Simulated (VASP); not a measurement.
Set up this calculation in VASP 6.6.1, as the native input.

```
Task                   : single point
Functional             : PBEsol
Potentials or basis    : VASP PAW PBE potentials, release 64 (Sb)
Cutoff                 : 400 eV
k mesh                 : 12 × 12 × 1
Occupations            : gaussian, width 0.03 eV
Spin                   : no spin polarisation
Dipole correction      : yes
Further INCAR settings : ALGO = Normal; EDIFF = 1e-06; NBANDS = 12; NELMDL = -8
```

The structure of Sb lies in POSCAR:

```
Sb
1.0
    4.0418344251      0.0000000000      0.0000000000
   -2.0209172125      3.5003312900      0.0000000000
    0.0000000000      0.0000000000     27.1000000030
Sb
2
Direct
    0.3333333333      0.6666666667      0.2585835374
    0.6666666667      0.3333333333      0.3189072375
```

One way to write it, as run:

INCAR

```
SYSTEM = Sb
  PREC = Accurate
  ENCUT = 400
  EDIFF = 1E-6
  ISMEAR = 0
  SIGMA = 0.03
  LREAL = .FALSE.
  LASPH = .TRUE.
  NELM = 120
  ALGO = Normal
  ISIF = 2
  LWAVE = .FALSE.
  LCHARG = .FALSE.
  LDIPOL = .TRUE.
  IDIPOL = 3
  DIPOL = 0.5 0.5 0.289
  GGA = PS
  NBANDS = 12
  GGA_COMPAT = .FALSE.
  NELMDL = -8
```

KPOINTS

```
Automatic mesh
0
G
  12 12 1
  0 0 0
```

Potentials or basis: VASP PAW PBE potentials, release 64 (Sb).

Command:

```bash
$ cat potpaw_PBE.64/Sb/POTCAR > POTCAR
$ mpirun -np 1 vasp_std > vasp.out
```

Results of the run:

| Quantity | Value |
| --- | --- |
| Largest force | 0.120 eV/Å |
| Band gap on the k mesh | 1.16 eV (least direct gap 1.66 eV) |

Caveat: the PAW data sets were made with another functional, which shifts forces and pressure a little; spin-orbit coupling is left out, which moves the levels of the heavy elements.

Wall time 70 s on 1 thread of Intel Xeon 8481C (shared host), peak memory 0.35 GiB.
